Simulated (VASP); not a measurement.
# InO5: single point with PBE

Crystal: InO5.

```
CELL_PARAMETERS angstrom
0.00000 3.07652 3.07652
3.07652 0.00000 3.07652
3.07652 3.07652 0.00000
ATOMIC_POSITIONS crystal
In 0.50000 0.50000 0.50000
O 0.25000 0.25000 0.25000
O 0.37324 0.87559 0.87559
O 0.87559 0.37324 0.87559
O 0.87559 0.87559 0.37324
O 0.87559 0.87559 0.87559
```

The cell was generated, and may not be a known phase.

- Program: VASP 6.6.1
- Task: single point
- Functional: PBE
- Potentials or basis: VASP PAW PBE potentials, release 64 (In_d, O)
- Cutoff: 520 eV
- k mesh: 10 × 10 × 10
- Occupations: gaussian, width 0.1 eV
- Spin: collinear spin, ferromagnetic start
- Starting moments: [0.0, 0.65, 0.65, 0.65, 0.65, 0.65] μB
- Dipole correction: no
- Further INCAR settings: ALGO = Normal; EDIFF = 1e-06; NBANDS = 34

| Quantity | Value |
| --- | --- |
| Pressure | -0.2 GPa |
| Largest force | 0.010 eV/Å |
| Net moment | 2.94 μB per cell |
| Site moments | In -0.09; O +1.04, +0.40 (each value once) μB |
| Valence electrons inside the program's atomic spheres | In 10.89; O 4.72, 4.70 (each value once) |

Forces in eV/Å, atoms in the order of the input:
```
In   0.000  0.000  0.000
O    0.000  0.000  0.000
O    0.005 -0.005 -0.005
O   -0.005  0.005 -0.005
O   -0.005 -0.005  0.005
O    0.005  0.005  0.005
```

Levels at points of the mesh, in eV from the Fermi level:
Spin up:
```
           k point  band 21  band 22  band 23  band 24  band 25  band 26
(0.00, 0.00, 0.00)    -0.24    -0.24    -0.16     1.00     1.00     1.00
(0.50, 0.00, 0.00)    -1.28    -1.28    -0.22     0.89     0.89     2.13
(0.50, 0.50, 0.00)    -1.65    -1.33    -1.33     0.67     0.67     2.74
```
Spin down:
```tsv
k point	band 17	band 18	band 19	band 20	band 21	band 22	band 23	band 24
(0.00, 0.00, 0.00)	-0.84	-0.84	-0.84	-0.15	0.86	0.86	0.86	1.43
(0.50, 0.00, 0.00)	-1.77	-1.54	-1.54	-0.90	0.35	0.35	0.89	1.45
(0.50, 0.50, 0.00)	-1.48	-1.48	-1.34	-1.20	-0.01	0.38	0.38	1.28
```

Wall time 78 s on 1 thread of Intel(R) Xeon(R) 6975P-C (Granite Rapids), on a shared host, peak memory 0.28 GiB.

Caveat: spin-orbit coupling is left out, which moves the levels of the heavy elements.
